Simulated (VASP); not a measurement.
# Al16AsO24 (a cell with a defect): single point with LDA

Al16AsO24 (a cell with a defect):

```
Al O As
1.0
    -4.75897   -2.74759    4.33216
     4.75897   -2.74759    4.33216
     0.00000    5.49519    4.33216
Al O As
16 24 1
Cartesian
  0.0531 0.0159 8.2678
  -0.1639 -0.2554 10.6978
  0.0167 0.0256 4.6020
  0.0156 0.0707 2.0109
  0.0164 2.7198 4.0205
  0.0402 2.7802 6.7077
  -0.0364 -2.6902 8.9694
  -0.0204 -2.7375 6.2814
  2.2916 -1.3402 4.1167
  2.3819 -1.3688 6.7382
  -2.2773 1.3863 8.9279
  -2.2769 1.3832 6.2287
  -2.2149 -1.2675 4.0463
  -2.4091 -1.3044 6.7952
  2.3680 1.3634 8.8926
  2.2889 1.3160 6.2515
  0.7217 1.5012 5.3862
  0.8937 -1.3740 5.4188
  -1.6431 -0.1190 5.4171
  -0.7295 -1.4204 7.5750
  -0.7727 1.3411 7.4954
  1.6450 0.0990 7.5463
  0.8265 -1.2374 9.6432
  -4.0296 -0.9932 5.9334
  3.0303 -0.1178 5.4134
  -0.8310 1.2039 3.3631
  3.7383 1.1734 7.4342
  -3.0291 0.2450 7.6554
  -1.6781 -2.5782 5.4555
  -1.5257 -0.0750 9.6671
  0.8231 3.9789 5.4848
  1.6825 2.6278 7.5842
  1.4377 0.0625 3.2986
  -0.9132 -3.7573 7.6189
  3.0715 -2.6465 5.4366
  -1.4040 2.7846 5.3724
  0.6685 1.2519 9.6979
  -2.5738 2.6235 7.5444
  1.4518 -2.7118 7.5655
  -0.6213 -1.2289 3.2493
  0.4659 -5.1320 8.2802
```

```yaml
Program: VASP 6.6.1
Task: single point
Functional: LDA
Potentials_or_basis: VASP PAW LDA potentials, release 64 (Al, O, As)
Cutoff: 520 eV
k_mesh: 2 × 2 × 2
Occupations: gaussian, width 0.02 eV
Spin: collinear spin
Dipole_correction: no
Further_INCAR_settings: LREAL = Auto; ALGO = Normal; EDIFF = 1e-07; NBANDS = 128
```

```json
{"Pressure": "14.0 GPa", "Largest force": "0.143 eV/Å", "Band gap on the k mesh": "0.37 eV", "Net moment": "1.00 μB per cell", "Site moments": "Al +0.00, +0.01, -0.00, +0.02 (each value once); O +0.00, -0.00, +0.01, +0.02, +0.07, +0.04, +0.03, +0.08 (each value once); As +0.32 μB", "Valence electrons inside the program's atomic spheres": "Al 0.82, 0.94, 0.77, 0.74, 0.72, 0.75, 0.73, 0.76, 0.78 (each value once); O 5.20, 5.18, 5.19, 5.22, 5.21, 5.17, 5.15, 5.13, 5.16 (each value once); As 3.12"}
```

Forces on the atoms (eV/Å):
```
Al  -0.003 -0.018  0.052
Al   0.015  0.012  0.009
Al  -0.006 -0.008  0.003
Al  -0.009 -0.020 -0.014
Al   0.013 -0.010  0.005
Al  -0.021  0.006  0.005
Al   0.001  0.007 -0.015
Al   0.004 -0.006  0.000
Al  -0.017 -0.017 -0.004
Al   0.006  0.008 -0.002
Al   0.013  0.005  0.018
Al  -0.015 -0.003 -0.021
Al  -0.003  0.032  0.026
Al   0.018 -0.009  0.003
Al   0.004 -0.007  0.001
Al  -0.007  0.024 -0.012
O   -0.014  0.015 -0.003
O   -0.001 -0.007  0.014
O   -0.003 -0.014  0.009
O   -0.004 -0.033 -0.009
O   -0.035  0.026 -0.006
O    0.032  0.009 -0.002
O    0.053 -0.017 -0.027
O   -0.004  0.025  0.002
O    0.017 -0.009 -0.010
O   -0.005  0.005  0.003
O    0.013  0.003  0.006
O   -0.011 -0.006 -0.009
O   -0.009  0.012 -0.001
O   -0.055 -0.002 -0.044
O    0.012  0.000 -0.004
O    0.007 -0.003  0.001
O    0.008  0.007 -0.005
O   -0.011  0.017 -0.051
O    0.000 -0.002  0.005
O    0.015  0.004 -0.004
O   -0.007  0.008  0.003
O    0.059 -0.014 -0.055
O   -0.022 -0.014  0.010
O    0.024 -0.007 -0.011
As  -0.055  0.002  0.132
```

Stress tensor (GPa, compression positive):
```
15.14  0.23  0.54
 0.23 14.15  3.81
 0.54  3.81 12.73
```

Levels at points of the mesh, in eV from the valence-band top:
Spin up:
```tsv
k point	band 97	band 98	band 99	band 100	band 101	band 102
(0.00, 0.00, 0.00)	-2.88	-0.97	-0.03	2.37	2.60	4.48
(0.50, 0.00, 0.00)	-2.78	-0.96	-0.09	2.42	3.83	4.07
(0.00, 0.50, 0.00)	-2.71	-0.98	0.00	2.18	3.88	4.11
(0.00, 0.00, 0.50)	-2.76	-0.92	-0.01	2.36	3.84	4.04
(0.50, 0.50, 0.00)	-2.79	-0.97	-0.03	2.26	4.40	4.46
(0.50, 0.00, 0.50)	-2.79	-0.92	-0.07	2.38	4.45	4.52
(0.00, 0.50, 0.50)	-2.77	-0.92	0.00	2.20	4.37	4.58
(0.50, 0.50, 0.50)	-2.86	-0.93	-0.03	2.26	4.40	4.62
```
Spin down:
```
           k point  band 94  band 95  band 96  band 97  band 98  band 99  band 100  band 101  band 102  band 103
(0.00, 0.00, 0.00)    -4.05    -3.91    -3.56    -2.75    -0.82     0.44      2.46      2.69      4.57      4.99
(0.50, 0.00, 0.00)    -4.10    -4.04    -3.83    -2.64    -0.80     0.37      2.58      3.86      4.09      4.84
(0.00, 0.50, 0.00)    -4.11    -4.07    -3.62    -2.57    -0.82     0.48      2.32      3.90      4.14      4.83
(0.00, 0.00, 0.50)    -4.16    -4.00    -3.60    -2.62    -0.77     0.47      2.51      3.86      4.07      4.73
(0.50, 0.50, 0.00)    -4.19    -4.02    -3.72    -2.65    -0.82     0.44      2.42      4.43      4.50      4.83
(0.50, 0.00, 0.50)    -4.16    -4.10    -3.76    -2.65    -0.77     0.40      2.54      4.49      4.60      4.68
(0.00, 0.50, 0.50)    -4.12    -3.96    -3.61    -2.62    -0.77     0.48      2.35      4.39      4.66      4.74
(0.50, 0.50, 0.50)    -4.13    -4.01    -3.76    -2.71    -0.77     0.44      2.42      4.42      4.70      4.93
```

Run time: 7.7 min on 1 × NVIDIA H100 80GB with 1 thread of AMD EPYC 7R13 Processor (Zen 3), with other jobs on the host, peak memory 1.7 GiB.

Caveat: the k points lie up to 0.45 Å⁻¹ apart.
